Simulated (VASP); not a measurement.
# HfC (Fm-3m) in VASP: further runs

The runs below take HfC through single point, with r2SCAN, PBE.

Program: VASP 6.6.1. These are calculated values, not measurements. Logs are shortened: lines on timing, memory, paths and dates and some standing lists are left out, and cuts for length are marked.

## Step 1: The cell of the first run

It takes space group Fm-3m (No. 225, cubic). The conventional cell has a = 4.650 Å, b = 4.650 Å, c = 4.650 Å, α = 90.00°, β = 90.00°, γ = 90.00°. Hf (site symmetry m-3m) has 6 C at 2.33 Å within 3.1 Å. C (site symmetry m-3m) has 6 Hf at 2.33 Å within 3.1 Å.

## Step 2: Single point, r2SCAN

Input file POSCAR:

```
HfC
1.0
    0.0000000000      2.3250000000      2.3250000000
    2.3250000000      0.0000000000      2.3250000000
    2.3250000000      2.3250000000      0.0000000000
Hf C
1 1
Direct
    0.5000000000      0.5000000000      0.5000000000
    0.0000000000      0.0000000000      0.0000000000
```

Input file INCAR.step1:

```
SYSTEM = HfC
PREC     = Accurate       ! precision mode
ENCUT    = 660            ! plane-wave cutoff, eV
ISMEAR   = -1             ! smearing method
SIGMA    = 0.1            ! smearing width, eV
LREAL    = .FALSE.        ! projectors in reciprocal space
LASPH    = .TRUE.         ! aspherical terms in the spheres
NELM     = 120            ! most SCF steps
NBANDS   = 14             ! bands
GGA      = PE             ! functional
ALGO     = Normal         ! electronic algorithm
EDIFF    = 1E-5           ! SCF threshold, eV
LWAVE    = .TRUE.         ! write WAVECAR
LCHARG   = .FALSE.        ! write CHGCAR
GGA_COMPAT= .FALSE.
```

Input file INCAR.step2:

```
SYSTEM = HfC
PREC     = Accurate       ! precision mode
ENCUT    = 660            ! plane-wave cutoff, eV
EDIFF    = 1E-6           ! SCF threshold, eV
ISMEAR   = -1             ! smearing method
SIGMA    = 0.1            ! smearing width, eV
LREAL    = .FALSE.        ! projectors in reciprocal space
LASPH    = .TRUE.         ! aspherical terms in the spheres
NELM     = 120            ! most SCF steps
ALGO     = Normal         ! electronic algorithm
ISIF     = 2              ! what is computed and relaxed
LWAVE    = .FALSE.        ! write WAVECAR
LCHARG   = .FALSE.        ! write CHGCAR
METAGGA  = R2SCAN         ! meta-GGA
LMIXTAU  = .TRUE.       
NBANDS   = 14             ! bands
ISTART   = 1            
GGA_COMPAT= .FALSE.
```

Input file KPOINTS:

```
Automatic mesh
0
G
  11 11 11
  0 0 0
```

Potentials or basis: VASP PAW PBE potentials, release 64 (Hf_pv, C).

Command:

```sh
$ cat potpaw_PBE.64/Hf_pv/POTCAR potpaw_PBE.64/C/POTCAR > POTCAR
$ cp INCAR.step1 INCAR
$ mpirun -np 1 vasp_std > vasp.out
$ cp INCAR.step2 INCAR
$ mpirun -np 1 vasp_std > vasp.out
```

OUTCAR:

```text
SYSTEM = HfC
   PREC = Accurate
   ENCUT = 660
   EDIFF = 1E-6
   ISMEAR = -1
   LREAL = .FALSE.
   LASPH = .TRUE.
   NELM = 120
   ISIF = 2
   METAGGA = R2SCAN
   ISTART = 1

 ion  position               nearest neighbor table
   1  0.500  0.500  0.500-   2 2.33   2 2.33   2 2.33   2 2.33   2 2.33   2 2.33
   2  0.000  0.000  0.000-   1 2.33   1 2.33   1 2.33   1 2.33   1 2.33   1 2.33

  LATTYP: Found a face centered cubic cell.
 ALAT       =     4.6500000000

  Lattice vectors:

 A1 = (   0.0000000000,   2.3250000000,   2.3250000000)
 A2 = (   2.3250000000,   0.0000000000,   2.3250000000)
 A3 = (   2.3250000000,   2.3250000000,   0.0000000000)

Analysis of symmetry for initial positions (statically):
=====================================================================
 Subroutine PRICEL returns:
 Original cell was already a primitive cell.

 Routine SETGRP: Setting up the symmetry group for a
 face centered cubic supercell.

 Subroutine GETGRP returns: Found 48 space group operations
 (whereof 48 operations were pure point group operations)
 out of a pool of 48 trial point group operations.

The static configuration has the point symmetry O_h .

Analysis of symmetry for dynamics (positions and initial velocities):
=====================================================================
 Subroutine PRICEL returns:
 Original cell was already a primitive cell.

 Routine SETGRP: Setting up the symmetry group for a
 face centered cubic supercell.

 Subroutine GETGRP returns: Found 48 space group operations
 (whereof 48 operations were pure point group operations)
 out of a pool of 48 trial point group operations.

The dynamic configuration has the point symmetry O_h .

 Subroutine INISYM returns: Found 48 space group operations
 (whereof 48 operations are pure point group operations),
 and found     1 'primitive' translations

----------------------------------------------------------------------------------------

                                     Primitive cell

  volume of cell :      25.1362

  direct lattice vectors                    reciprocal lattice vectors
     0.000000000  2.325000000  2.325000000    -0.215053763  0.215053763  0.215053763
     2.325000000  0.000000000  2.325000000     0.215053763 -0.215053763  0.215053763
     2.325000000  2.325000000  0.000000000     0.215053763  0.215053763 -0.215053763

  length of vectors
     3.288046533  3.288046533  3.288046533     0.372484045  0.372484045  0.372484045

[... 77 lines left out ...]
   LASPH  =      T    aspherical Exc in radial PAW
   ENCUT  =  660.0 eV  48.51 Ry    6.96 a.u.   6.89  6.89  6.89*2*pi/ulx,y,z
   NELM   =    120;   NELMIN=  2; NELMDL=  0     # of ELM steps
   EDIFF  = 0.1E-05   stopping-criterion for ELM
   LREAL  =      F    real-space projection
[... 7 lines left out ...]
   TEBEG  =    0.0;   TEEND  =   0.0 temperature during run
   PSTRESS=    0.0 pullay stress
   NELECT =      14.0000    total number of electrons
   NUPDOWN=      -1.0000    fix difference up-down
   EMIN   =  10.00;   EMAX   =-10.00  energy-range for DOS
   EFERMI =   0.00;   METHOD = LEGACY
   ISMEAR =    -1;   SIGMA  =   0.10  broadening in eV -4-tet -1-fermi 0-gaus
   EFERMI_NEDOS =   21; number of points for ismear=-14 and -15
   IALGO  =     38    algorithm
   IMIX   =      4    mixing-type and parameters
     AMIX     =   0.40;   BMIX     =  1.00
     AMIX_MAG =   1.60;   BMIX_MAG =  1.00
  volume/ion in A,a.u.               =      12.57        84.81
  Fermi-wavevector in a.u.,A,eV,Ry     =   1.346949  2.545365 24.684672  1.814272
  Thomas-Fermi vector in A             =   2.474740
   LORBIT       =      0    0 simple, 1 ext, 2 COOP (PROOUT), +10 PAW based schemes
   METAGGA = R2SCAN    functional components
   LHFCALC =     F    Hartree Fock is set to
   AEXX    =    0.0000 exact exchange contribution
   IVDW    =     0    specifies the selected vdW correction
   LEPSILON=     F    determine dielectric tensor
   LRPA    =     F    only Hartree local field effects (RPA)
 non-spin polarized calculation
  energy-cutoff  :      660.00
  volume of cell :       25.14
 maximum number of plane-waves:       982
   NGX = 13   NGY = 13   NGZ = 13

 number of electron      14.0000000 magnetization

 Free energy of the ion-electron system (eV)
  ---------------------------------------------------
  ext. energy  EPLUGINS =         0.00000000
  ---------------------------------------------------
  free energy    TOTEN  =       -57.34713257 eV

  energy without entropy =      -57.33926191  energy(sigma->0) =      -57.34319724

 E-fermi :   5.9221     XC(G=0): -13.1016

 val. band max:        5.6987881096   @ k =   0.0909   0.0000   0.0000
 cond. band min:       6.0141648470   @ k =   0.0909   0.0000   0.0000
 fundamental gap:      0.3153767374
 Fermi energy:         5.9221458572

 k-point     1 :       0.0000    0.0000    0.0000
  band No.  band energies     occupation
      1     -24.8595      2.00000
      2     -24.8595      2.00000
      3     -24.8595      2.00000
      4      -7.1410      2.00000
      5       6.8975      0.00012
      6       6.8975      0.00012
      7       6.8975      0.00012
      8       7.5281      0.00000
      9       7.5281      0.00000
     10       7.5281      0.00000
     11       9.4365      0.00000
     12       9.4365      0.00000
     13      13.3584      0.00000
     14      17.6612      0.00000
[... 377 lines left out ...]
      1     -25.2406      2.00000
      2     -25.0079      2.00000
      3     -24.8866      2.00000
      4      -5.2693      2.00000
      5       2.1095      2.00000
      6       3.5136      2.00000
      7       3.9814      2.00000
      8       8.8760      0.00000
      9       9.9713      0.00000
     10      10.9490      0.00000
     11      11.8916      0.00000
     12      15.9748      0.00000
     13      16.1772      0.00000
     14      18.6369      0.00000

 [... further k-points ...]
[... 5 lines left out ...]
  --------------------------------------------------------------------------------------
  -------------------------------------------------------------------------------------
  Total       -0.4091157     -0.4091157     -0.4091157      0.0000000     -0.0000000      0.0000000
  in kB      -26.0770116    -26.0770116    -26.0770116      0.0000000     -0.0000000      0.0000000
  external PRESSURE =     -26.0770116 kB  Pullay stress =       0.0000000 kB

 VOLUME and BASIS-vectors are now :
 -----------------------------------------------------------------------------
  energy-cutoff  :      660.00
  volume of cell :       25.14
      direct lattice vectors                 reciprocal lattice vectors
     0.000000000  2.325000000  2.325000000    -0.215053763  0.215053763  0.215053763
     2.325000000  0.000000000  2.325000000     0.215053763 -0.215053763  0.215053763
     2.325000000  2.325000000  0.000000000     0.215053763  0.215053763 -0.215053763

 POSITION                                       TOTAL-FORCE (eV/Angst)
 -----------------------------------------------------------------------------------
      2.32500      2.32500      2.32500         0.000000      0.000000      0.000000
      0.00000      0.00000      0.00000        -0.000000     -0.000000     -0.000000
 -----------------------------------------------------------------------------------
    total drift:                                0.000000      0.000000      0.000000

  FREE ENERGIE OF THE ION-ELECTRON SYSTEM (eV)
  ---------------------------------------------------
  free  energy   TOTEN  =       -57.3471325678 eV

  energy  without entropy=      -57.3392619130  energy(sigma->0) =      -57.34319724
```

OSZICAR.step1:

```text
N       E                     dE             d eps       ncg     rms          rms(c)
DAV:   1     0.283106304592E+02    0.28311E+02   -0.90111E+03  1576   0.119E+03
DAV:   2    -0.224666945998E+02   -0.50777E+02   -0.47196E+02  2002   0.225E+02
DAV:   3    -0.242205288321E+02   -0.17538E+01   -0.17467E+01  1922   0.292E+01
DAV:   4    -0.242287062036E+02   -0.81774E-02   -0.81767E-02  1748   0.242E+00
DAV:   5    -0.242287568678E+02   -0.50664E-04   -0.50665E-04  1928   0.175E-01    0.569E+01
DAV:   6    -0.211214328756E+02    0.31073E+01   -0.11949E+01  1712   0.182E+01    0.409E+01
DAV:   7    -0.210679861048E+02    0.53447E-01   -0.54772E-01  1928   0.524E+00    0.249E+01
DAV:   8    -0.210590276288E+02    0.89585E-02   -0.73567E-02  1826   0.220E+00    0.647E+00
DAV:   9    -0.210525359096E+02    0.64917E-02   -0.22201E-02  1766   0.898E-01    0.212E+00
DAV:  10    -0.210522936840E+02    0.24223E-03   -0.12787E-03  1940   0.272E-01    0.590E-02
DAV:  11    -0.210522899842E+02    0.36997E-05   -0.72860E-05  1856   0.710E-02
   1 F= -.21052290E+02 E0= -.21047435E+02  d E =-.971070E-02
```

It took 2.6 min on 1 thread of Intel Xeon (Emerald Rapids), shared host; peak memory 0.19 GiB.

Results:

* Free energy: -57.3471 eV
* Pressure: -2.6 GPa
* Band gap on the k mesh: zero (bands 7 and 8 overlap by 1.48 eV)

Caveat: the PAW data sets were made with another functional, which shifts forces and pressure a little; spin-orbit coupling is left out, which moves the levels of the heavy elements.

## Step 3: Single point, PBE

Input file INCAR:

```
  PREC = Accurate
  ENCUT = 600
  EDIFF = 1E-6
  ISMEAR = -1
  SIGMA = 0.1
  LREAL = False
  LASPH = True
  NELM = 120
  ALGO = Normal
  ISIF = 2
  LWAVE = False
  LCHARG = False
  GGA = PE
  NBANDS = 14
  GGA_COMPAT = False
```

Input file KPOINTS:

```
regular mesh
0
Gamma
  11 11 11
```

POSCAR is that of step 2.

Potentials or basis: VASP PAW PBE potentials, release 64 (Hf_pv, C).

Command:

```sh
$ cat potpaw_PBE.64/Hf_pv/POTCAR potpaw_PBE.64/C/POTCAR > POTCAR
$ mpirun -np 1 vasp_std > vasp.out
```

It used 26 s of CPU time on 1 thread of Intel Xeon 8481C, with other jobs on the host.

Results (log left out):

```yaml
Free_energy: -21.0509 eV
Pressure: -0.5 GPa
Band_gap_on_the_k_mesh: zero (bands 7 and 8 overlap by 1.43 eV)
```

Levels at points of the mesh, in eV from the Fermi level:
```
           k point  band 5  band 6  band 7  band 8  band 9  band 10
(0.00, 0.00, 0.00)    0.99    0.99    0.99    1.39    1.39     1.39
```

Caveat: spin-orbit coupling is left out, which moves the levels of the heavy elements.

The gap in the log of VASP goes by the Fermi energy; the results here count the filled bands.